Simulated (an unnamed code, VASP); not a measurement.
Co in VASP and in the unnamed code

```
Co
1.0
     0.00000    2.28051    2.28051
     2.28051    0.00000    2.28051
     2.28051    2.28051    0.00000
Co
2
Cartesian
  0.0000 0.0000 0.0000
  2.2805 2.2805 2.2805
```

Alike in both runs: task single point; functional LDA; k mesh 14 × 14 × 14; occupations fermi-dirac, width 0.05 eV; collinear spin.

```csv
,VASP,unnamed code
version,VASP 6.6.1,unnamed code
potentials or method,"VASP PAW LDA potentials, release 64 (Co_sv)","plane waves (420 eV) with PAW, scalar-relativistic"
plane-wave cutoff (eV),690,420
valence electrons in the cell,34,34
```

The unnamed code gave:

* pressure (GPa): -5.4
* net moment per atom (μB): 1.62
* size of the moment on the site where the two differ most (μB): 1.61

Question: What did VASP give for the same quantities?

Answer: Pressure (GPa): -7.2; net moment per atom (μB): 1.55; size of the moment on the site where the two differ most (μB): 1.53.

The unnamed code warns that its potentials were made for another functional, while VASP's fit it. LDA's correlation is that of Perdew and Zunger in VASP and of Perdew and Wang (1992) in the unnamed code. Site moments also hang on the region over which each program counts them.

Cost of the runs:

|  | VASP | unnamed code |
| --- | --- | --- |
| wall time | not given | 5.7 s |
| run on | 1 core | 2 threads |
| processor | Intel Xeon Platinum 8375C (Ice Lake) | Intel Xeon Platinum 8488C (Sapphire Rapids) |
| launch command | `mpirun -np 1 vasp_std > vasp.out` | `dft run input.yaml --threads 2 --pin off --max-ram 5120MiB --backend cpu --events-out ev --progress --plain --runs-dir out` |

Each run was timed once on a host shared with other jobs, which can slow it. A time includes anything else that the run computed. The unnamed code was a development build. These times show the scale of the cost.
